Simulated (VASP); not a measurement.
Input of a VASP 6.6.1 run:

Contents of INCAR:

```
  ALGO = Normal
  EDIFF = 1E-7
  ENCUT = 520
  GGA = PE
  ISIF = 2
  ISMEAR = 0
  LASPH = T
  LCHARG = T
  LELF = T
  LREAL = F
  LVHAR = T
  LWAVE = F
  NBANDS = 22
  NELM = 100
  PREC = Accurate
  SIGMA = 0.1
```

KPOINTS

```
k-points
0
Gamma
  6 6 6
```

File POSCAR:

```
Zr2S
1.0
   -2.0642688404      2.3260306544      3.1118023422
    2.0642688404     -2.3260306544      3.1118023422
    2.0642688404      2.3260306544     -3.1118023422
Zr S
2 1
Direct
    0.7512686195      0.7512686195      0.0000000000
    0.2487313805      0.2487313805      0.0000000000
    0.5000000000      0.0000000000      0.5000000000
```

Potentials or basis: VASP PAW PBE potentials, release 64 (Zr_sv, S).

Command:

```bash
$ cat potpaw_PBE.64/Zr_sv/POTCAR potpaw_PBE.64/S/POTCAR > POTCAR
$ mpirun -np 1 vasp_std > vasp.out
```

Question: Estimate the band gap on the k mesh.

Answer: Zero (bands 15 and 16 overlap by 0.44 eV).

Question: What does it give for the pressure?

Answer: 0.0 GPa.

Question: What does it give for the largest force?

Answer: 0.004 eV/Å.

Stress tensor (GPa, compression positive):
```
-0.05  0.00  0.00
 0.00  0.09  0.00
 0.00  0.00  0.01
```

Time and hardware: the PBE single point behind this (3 atoms in its input) took 45 s of wall time on one MPI rank of Intel Xeon Platinum 8488C (Sapphire Rapids). The host was shared with other jobs, which can slow a run.
